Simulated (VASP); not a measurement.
TiTe:

```
Ti Te
1.0
     0.00000    3.31060    3.31060
     3.31060    0.00000    3.31060
     3.31060    3.31060    0.00000
Ti Te
1 1
Direct
  0.00000 0.00000 0.00000
  0.25000 0.25000 0.25000
```

Base run:

* Program: VASP 6.6.1
* Functional: r2SCAN
* Potentials or basis: VASP PAW PBE potentials, release 64 (Ti_sv, Te)
* Cutoff: 550 eV
* k mesh: 7 × 7 × 7
* Occupations: fermi-dirac, width 0.05 eV
* Spin: no spin polarisation

Its results: band gap on the k mesh zero (bands 9 and 10 overlap by 0.21 eV); pressure -7.1 GPa.

**Question.** The run is repeated on the same cell with these changes: hubbard terms from none to Ti d U = 5.0 eV. What comes out?

**Answer.** Band gap on the k mesh zero (bands 9 and 10 overlap by 0.94 eV); pressure -5.4 GPa.

Caveats: the cell stands under tension; the PAW data sets were made with another functional, which shifts forces and pressure a little; spin-orbit coupling is left out, which moves the levels of the heavy elements; U without spin polarisation on a metal has little footing (at least some runs); the U is typed as a test and isn't derived for this compound (at least some runs).

Wall-clock times with 2 atoms in the input: r2SCAN single point, 98 s; r2SCAN+U single point, 2.1 min. They ran on one MPI rank of Intel Xeon 8481C. Launch command: `mpirun -np 1 vasp_std > vasp.out`. This isn't a like-for-like benchmark. The hosts were shared with other jobs.
